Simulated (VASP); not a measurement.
# Ag (P6_3/mmc) in VASP: notebook

The runs below take Ag through single point, with r2SCAN.

Program: VASP 6.6.1. These are calculated values, not measurements. Logs are shortened: lines on timing, memory, paths and dates and some standing lists are left out, and cuts for length are marked.

## 1. The cell of the first run

The structure is hexagonal, space group P6_3/mmc (No. 194). Conventional cell: a = 2.905 Å, b = 2.905 Å, c = 4.743 Å, α = 90.00°, β = 90.00°, γ = 120.00°. Ag (site symmetry -6m2) has 12 Ag at 2.90 Å within 3.8 Å.

This isn't the form of Ag at room conditions, which is fcc.

## 2. Single point, r2SCAN

Input file POSCAR:

```
Ag
1.0
    2.9048790517      0.0000000000      0.0000000000
   -1.4524395259      2.5156990537      0.0000000000
    0.0000000000      0.0000000000      4.7426752847
Ag
2
Direct
    0.3333333333      0.6666666667      0.2500000000
    0.6666666667      0.3333333333      0.7500000000
```

Input file INCAR.step1:

```
SYSTEM = Ag
ALGO = Normal
EDIFF = 1E-4
ENCUT = 520
GGA = PE
ISMEAR = 0
LASPH = .TRUE.
LCHARG = .FALSE.
LREAL = .FALSE.
LWAVE = .TRUE.
NBANDS = 18
NELM = 80
PREC = Accurate
SIGMA = 0.1
```

Input file INCAR.step2:

```
SYSTEM = Ag
ALGO = Normal
EDIFF = 1E-7
ENCUT = 520
ISIF = 2
ISMEAR = 0
ISTART = 1
LASPH = .TRUE.
LCHARG = .FALSE.
LMIXTAU = .TRUE.
LREAL = .FALSE.
LWAVE = .FALSE.
METAGGA = R2SCAN
NBANDS = 18
NELM = 80
PREC = Accurate
SIGMA = 0.1
```

Input file KPOINTS:

```
k-points
0
G
  18 18 10
  0 0 0
```

Potentials or basis: VASP PAW PBE potentials, release 64 (Ag).

Started as:

```
cat potpaw_PBE.64/Ag/POTCAR > POTCAR
cp INCAR.step1 INCAR
mpirun -np 1 vasp_std > vasp.out
cp INCAR.step2 INCAR
mpirun -np 1 vasp_std > vasp.out
```

OUTCAR:

```text
SYSTEM = Ag
   EDIFF = 1E-7
   ENCUT = 520
   ISIF = 2
   ISMEAR = 0
   ISTART = 1
   LASPH = .TRUE.
   LREAL = .FALSE.
   METAGGA = R2SCAN
   NELM = 80
   PREC = Accurate

 ion  position               nearest neighbor table
   1  0.333  0.667  0.250-   2 2.90   2 2.90   2 2.90   2 2.90   2 2.90   2 2.90
   2  0.667  0.333  0.750-   1 2.90   1 2.90   1 2.90   1 2.90   1 2.90   1 2.90

  LATTYP: Found a hexagonal cell.
 ALAT       =     2.9048790517
 C/A-ratio  =     1.6326584344

  Lattice vectors:

 A1 = (   2.9048790517,   0.0000000000,   0.0000000000)
 A2 = (  -1.4524395259,   2.5156990537,   0.0000000000)
 A3 = (   0.0000000000,   0.0000000000,   4.7426752847)

Analysis of symmetry for initial positions (statically):
=====================================================================
 Subroutine PRICEL returns:
 Original cell was already a primitive cell.

 Routine SETGRP: Setting up the symmetry group for a
 hexagonal supercell.

 Subroutine GETGRP returns: Found 24 space group operations
 (whereof 12 operations were pure point group operations)
 out of a pool of 24 trial point group operations.

The static configuration has the point symmetry D_3d.
 The point group associated with its full space group is D_6h.

Analysis of symmetry for dynamics (positions and initial velocities):
=====================================================================
 Subroutine PRICEL returns:
 Original cell was already a primitive cell.

 Routine SETGRP: Setting up the symmetry group for a
 hexagonal supercell.

 Subroutine GETGRP returns: Found 24 space group operations
 (whereof 12 operations were pure point group operations)
 out of a pool of 24 trial point group operations.

The dynamic configuration has the point symmetry D_3d.
 The point group associated with its full space group is D_6h.

 Subroutine INISYM returns: Found 24 space group operations
 (whereof 12 operations are pure point group operations),
 and found     1 'primitive' translations

----------------------------------------------------------------------------------------

                                     Primitive cell

  volume of cell :      34.6585

  direct lattice vectors                    reciprocal lattice vectors
     2.904879052  0.000000000  0.000000000     0.344248412  0.198751913  0.000000000
    -1.452439526  2.515699054  0.000000000     0.000000000  0.397503826  0.000000000
     0.000000000  0.000000000  4.742675285     0.000000000  0.000000000  0.210851458

  length of vectors
     2.904879052  2.904879052  4.742675285     0.397503826  0.397503826  0.210851458

  position of ions in fractional coordinates (direct lattice)
     0.333333333  0.666666667  0.250000000
     0.666666667  0.333333333  0.750000000

  ion indices of the primitive-cell ions
   primitive index   ion index
                 1           1
                 2           2

----------------------------------------------------------------------------------------

 KPOINTS: k-points

Automatic generation of k-mesh.
 Grid dimensions read from file:
 generate k-points for:   18   18   10

 Generating k-lattice:

  Cartesian coordinates                     Fractional coordinates (reciprocal lattice)
     0.019124912  0.011041773  0.000000000     0.055555556  0.000000000  0.000000000
     0.000000000  0.022083546  0.000000000     0.000000000  0.055555556  0.000000000
     0.000000000  0.000000000  0.021085146     0.000000000  0.000000000  0.100000000

  Length of vectors
     0.022083546  0.022083546  0.021085146

  Shift w.r.t. Gamma in fractional coordinates (k-lattice)
     0.000000000  0.000000000  0.000000000

 Subroutine IBZKPT returns following result:
 ===========================================

 Found    222 irreducible k-points:

 Following reciprocal coordinates:
            Coordinates               Weight
  0.000000  0.000000  0.000000      1.000000
  0.055556  0.000000  0.000000      6.000000
  0.111111  0.000000  0.000000      6.000000
  0.166667  0.000000  0.000000      6.000000
  0.222222 -0.000000  0.000000      6.000000
  0.277778  0.000000  0.000000      6.000000
[... 16 lines left out ...]
  0.333333  0.111111  0.000000     12.000000
  0.388889  0.111111  0.000000     12.000000
 [... further k-points ...]
   k-points           NKPTS =    222   k-points in BZ     NKDIM =    222   number of bands    NBANDS=     18
   number of dos      NEDOS =    301   number of ions     NIONS =      2
   total plane-waves  NPLWV =  20736
   dimension x,y,z NGX =    24 NGY =   24 NGZ =   36
   dimension x,y,z NGXF=    48 NGYF=   48 NGZF=   72
   ions per type =               2
   NGX,Y,Z   is equivalent  to a cutoff of  13.74, 13.74, 12.62 a.u.
   NGXF,Y,Z  is equivalent  to a cutoff of  27.47, 27.47, 25.24 a.u.
 SYSTEM =  Ag
   PREC   = accura    normal or accurate (medium, high low for compatibility)
   ISTART =      1    job   : 0-new  1-cont  2-samecut
   ICHARG =      0    charge: 1-file 2-atom 10-const
   ISPIN  =      1    spin polarized calculation?
   LNONCOLLINEAR =      F non collinear calculations
   LSORBIT =      F    spin-orbit coupling
   LASPH  =      T    aspherical Exc in radial PAW
   ENCUT  =  520.0 eV  38.22 Ry    6.18 a.u.   5.40  5.40  8.82*2*pi/ulx,y,z
   NELM   =     80;   NELMIN=  2; NELMDL=  0     # of ELM steps
   EDIFF  = 0.1E-06   stopping-criterion for ELM
   LREAL  =      F    real-space projection
   EDIFFG = 0.1E-05   stopping-criterion for IOM
   NSW    =      0    number of steps for IOM
   IBRION =     -1    ionic relax: 0-MD 1-quasi-New 2-CG
   NFREE  =      0    steps in history (QN), initial steepest desc. (CG)
   ISIF   =      2    stress and relaxation
   ISYM   =      2    0-nonsym 1-usesym 2-fastsym
   POTIM  = 0.5000    time-step for ionic-motion
   TEBEG  =    0.0;   TEEND  =   0.0 temperature during run
   PSTRESS=    0.0 pullay stress
   NELECT =      22.0000    total number of electrons
   NUPDOWN=      -1.0000    fix difference up-down
   EMIN   =  10.00;   EMAX   =-10.00  energy-range for DOS
   EFERMI =   0.00;   METHOD = LEGACY
   ISMEAR =     0;   SIGMA  =   0.10  broadening in eV -4-tet -1-fermi 0-gaus
   EFERMI_NEDOS =   21; number of points for ismear=-14 and -15
   IALGO  =     38    algorithm
   IMIX   =      4    mixing-type and parameters
     AMIX     =   0.40;   BMIX     =  1.00
     AMIX_MAG =   1.60;   BMIX_MAG =  1.00
  volume/ion in A,a.u.               =      17.33       116.94
  Fermi-wavevector in a.u.,A,eV,Ry     =   1.406951  2.658752 26.932889  1.979511
  Thomas-Fermi vector in A             =   2.529260
   LORBIT       =      0    0 simple, 1 ext, 2 COOP (PROOUT), +10 PAW based schemes
   METAGGA = R2SCAN    functional components
   LHFCALC =     F    Hartree Fock is set to
   AEXX    =    0.0000 exact exchange contribution
   IVDW    =     0    specifies the selected vdW correction
   LEPSILON=     F    determine dielectric tensor
   LRPA    =     F    only Hartree local field effects (RPA)
 non-spin polarized calculation
 Gauss-broadening in eV      SIGMA  =   0.10
  energy-cutoff  :      520.00
  volume of cell :       34.66
 maximum number of plane-waves:       966
 NGX is ok and might be reduce to    24
   NGX = 11   NGY = 11   NGZ = 17

 number of electron      22.0000007 magnetization

 Free energy of the ion-electron system (eV)
  ---------------------------------------------------
  ext. energy  EPLUGINS =         0.00000000
  ---------------------------------------------------
  free energy    TOTEN  =       -42.70605839 eV

  energy without entropy =      -42.70230133  energy(sigma->0) =      -42.70417986

 E-fermi :   8.1999     XC(G=0): -12.8525

 val. band max:        8.1990272382   @ k =   0.4444   0.0556   0.2000
 cond. band min:       8.2032955454   @ k =   0.3889   0.1111   0.3000
 fundamental gap:      0.0042683072
 Fermi energy:         8.1999222988

 k-point     1 :       0.0000    0.0000    0.0000
  band No.  band energies     occupation
      1       0.3755      2.00000
      2       1.5831      2.00000
      3       3.1268      2.00000
      4       3.2184      2.00000
      5       3.2184      2.00000
      6       3.4546      2.00000
[... 10 lines left out ...]
     17      27.0075      0.00000
     18      27.0076      0.00000

 k-point     2 :       0.0556    0.0000    0.0000
  band No.  band energies     occupation
      1       0.4631      2.00000
      2       1.6329      2.00000
      3       3.0639      2.00000
      4       3.2639      2.00000
      5       3.2782      2.00000
      6       3.4374      2.00000
[... 10 lines left out ...]
     17      26.5172      0.00000
     18      27.3250      0.00000

 k-point     3 :       0.1111    0.0000    0.0000
  band No.  band energies     occupation
      1       0.7178      2.00000
      2       1.7682      2.00000
      3       2.9580      2.00000
      4       3.3468      2.00000
      5       3.3972      2.00000
      6       3.4386      2.00000
[... 10 lines left out ...]
     17      26.7278      0.00000
     18      27.7696      0.00000

 k-point     4 :       0.1667    0.0000    0.0000
  band No.  band energies     occupation
      1       1.1077      2.00000
      2       1.9368      2.00000
      3       2.8669      2.00000
      4       3.3033      2.00000
      5       3.3522      2.00000
      6       3.5926      2.00000
[... 10 lines left out ...]
     17      26.4101      0.00000
     18      26.9437      0.00000

 k-point     5 :       0.2222   -0.0000    0.0000
  band No.  band energies     occupation
      1       1.5481      2.00000
      2       2.0348      2.00000
      3       2.8916      2.00000
      4       3.0036      2.00000
      5       3.2809      2.00000
      6       3.4766      2.00000
[... 10 lines left out ...]
     17      24.9443      0.00000
     18      26.7184      0.00000

 k-point     6 :       0.2778    0.0000    0.0000
  band No.  band energies     occupation
      1       1.8511      2.00000
      2       2.0172      2.00000
      3       2.6588      2.00000
      4       3.1286      2.00000
      5       3.3410      2.00000
      6       3.3625      2.00000
[... 10 lines left out ...]
     17      23.9418      0.00000
     18      25.7167      0.00000

 k-point     7 :       0.3333    0.0000    0.0000
  band No.  band energies     occupation
      1       1.8280      2.00000
      2       2.0436      2.00000
      3       2.3673      2.00000
      4       3.2620      2.00000
      5       3.4179      2.00000
      6       3.5480      2.00000
[... 10 lines left out ...]
     17      22.0378      0.00000
     18      25.5341      0.00000

 k-point     8 :       0.3889   -0.0000    0.0000
  band No.  band energies     occupation
      1       1.7208      2.00000
      2       2.0354      2.00000
      3       2.1504      2.00000
      4       3.1840      2.00000
      5       3.5331      2.00000
      6       3.5517      2.00000
[... 10 lines left out ...]
     17      20.5477      0.00000
     18      25.0461      0.00000
[... 229 lines left out ...]
     17      26.6780      0.00000
     18      26.7348      0.00000

 k-point    20 :       0.1667    0.1111    0.0000
  band No.  band energies     occupation
      1       1.7652      2.00000
      2       2.1731      2.00000
      3       2.6980      2.00000
      4       2.9320      2.00000
      5       3.3012      2.00000
      6       3.3204      2.00000
[... 10 lines left out ...]
     17      25.9820      0.00000
     18      26.0005      0.00000

 k-point    21 :       0.2222    0.1111    0.0000
  band No.  band energies     occupation
      1       2.0796      2.00000
      2       2.1529      2.00000
      3       2.6172      2.00000
      4       2.8660      2.00000
      5       3.2242      2.00000
      6       3.3560      2.00000
[... 10 lines left out ...]
     17      24.1777      0.00000
     18      25.2047      0.00000

 k-point    22 :       0.2778    0.1111    0.0000
  band No.  band energies     occupation
      1       2.0148      2.00000
      2       2.1998      2.00000
      3       2.3515      2.00000
      4       3.1541      2.00000
      5       3.2176      2.00000
      6       3.4750      2.00000
[... 10 lines left out ...]
     17      22.2274      0.00000
     18      24.5706      0.00000

 k-point    23 :       0.3333    0.1111    0.0000
  band No.  band energies     occupation
      1       1.8960      2.00000
      2       2.1532      2.00000
      3       2.1928      2.00000
      4       3.1115      2.00000
      5       3.5246      2.00000
      6       3.5358      2.00000
[... 10 lines left out ...]
     17      20.7070      0.00000
     18      24.1131      0.00000

 k-point    24 :       0.3889    0.1111    0.0000
  band No.  band energies     occupation
      1       1.8151      2.00000
      2       2.0315      2.00000
      3       2.1657      2.00000
      4       3.0928      2.00000
      5       3.4581      2.00000
      6       3.6535      2.00000
[... 10 lines left out ...]
     17      19.5424      0.00000
     18      23.8373      0.00000

 [... further k-points ...]

------------------------ aborting loop because EDIFF is reached ----------------------------------------

  FORCE on cell =-STRESS in cart. coord.  units (eV):
  Direction    XX          YY          ZZ          XY          YZ          ZX
  --------------------------------------------------------------------------------------
  -------------------------------------------------------------------------------------
  Total        0.0219151      0.0219151      0.0484433     -0.0000000      0.0000000      0.0000000
  in kB        1.0130804      1.0130804      2.2394145     -0.0000000      0.0000000      0.0000000
  external PRESSURE =       1.4218584 kB  Pullay stress =       0.0000000 kB

 VOLUME and BASIS-vectors are now :
 -----------------------------------------------------------------------------
  energy-cutoff  :      520.00
  volume of cell :       34.66
      direct lattice vectors                 reciprocal lattice vectors
     2.904879052  0.000000000  0.000000000     0.344248412  0.198751913  0.000000000
    -1.452439526  2.515699054  0.000000000     0.000000000  0.397503826  0.000000000
     0.000000000  0.000000000  4.742675285     0.000000000  0.000000000  0.210851458

 POSITION                                       TOTAL-FORCE (eV/Angst)
 -----------------------------------------------------------------------------------
     -0.00000      1.67713      1.18567         0.000000      0.000000      0.000000
      1.45244      0.83857      3.55701        -0.000000     -0.000000      0.000000
 -----------------------------------------------------------------------------------
    total drift:                               -0.000000      0.000000     -0.000000

  FREE ENERGIE OF THE ION-ELECTRON SYSTEM (eV)
  ---------------------------------------------------
  free  energy   TOTEN  =       -42.7060583870 eV

  energy  without entropy=      -42.7023013266  energy(sigma->0) =      -42.70417986
```

Wall time 4.9 min (1 thread of Intel Xeon Platinum 8375C at 2.90GHz (Ice Lake), shared host); peak memory 0.24 GiB.

What came out:

```yaml
Free_energy: -42.7061 eV
Pressure: 0.1 GPa
Band_gap_on_the_k_mesh: zero (bands 11 and 12 overlap by 7.92 eV)
```

Levels at points of the mesh, in eV from the Fermi level:
```csv
k point,band 9,band 10,band 11,band 12,band 13,band 14
"(0.00, 0.00, 0.00)",-4.40,-3.40,-3.40,-0.27,3.62,16.25
"(0.50, 0.00, 0.00)",-3.21,-3.13,0.14,1.56,7.14,7.38
"(0.00, 0.00, 0.50)",-3.71,-3.71,-3.71,-3.71,11.45,11.45
"(0.50, 0.00, 0.50)",-3.18,-3.18,0.88,0.88,4.66,4.66
```

Caveat: the PAW data sets were made with another functional, which shifts forces and pressure a little.

## 3. Single point, r2SCAN

Input file POSCAR:

```
Ag
1.0
    2.9048790488      0.0000000000      0.0000000000
   -1.4524395244      2.5156990512      0.0000000000
    0.0000000000      0.0000000000      4.7426752977
Ag
2
Direct
    0.3333333333      0.6666666667      0.2500000000
    0.6666666667      0.3333333333      0.7500000000
```

INCAR.step1 is that of step 2.

INCAR.step2 is that of step 2.

KPOINTS is that of step 2.

Potentials or basis: VASP PAW PBE potentials, release 64 (Ag).

Started as:

```
cat potpaw_PBE.64/Ag/POTCAR > POTCAR
cp INCAR.step1 INCAR
mpirun -np 1 vasp_std > vasp.out
cp INCAR.step2 INCAR
mpirun -np 1 vasp_std > vasp.out
```

Wall time 5.4 min (1 thread of Intel Xeon Platinum 8259CL at 2.50GHz (Skylake/Cascade Lake), shared host); peak memory 0.25 GiB.

It converged, with:

```
Free energy            : -42.7061 eV
Pressure               : 0.1 GPa
Band gap on the k mesh : zero (bands 11 and 12 overlap by 7.92 eV)
```

Stress tensor (GPa, compression positive):
```
0.10 0.00 0.00
0.00 0.10 0.00
0.00 0.00 0.22
```

Levels at points of the mesh, in eV from the Fermi level:
```tsv
k point	band 9	band 10	band 11	band 12	band 13	band 14
(0.00, 0.00, 0.00)	-4.40	-3.40	-3.40	-0.27	3.62	16.25
(0.50, 0.00, 0.00)	-3.21	-3.13	0.14	1.56	7.14	7.38
(0.00, 0.00, 0.50)	-3.71	-3.71	-3.71	-3.71	11.45	11.45
(0.50, 0.00, 0.50)	-3.18	-3.18	0.88	0.88	4.66	4.66
```

Caveat: the PAW data sets were made with another functional, which shifts forces and pressure a little.
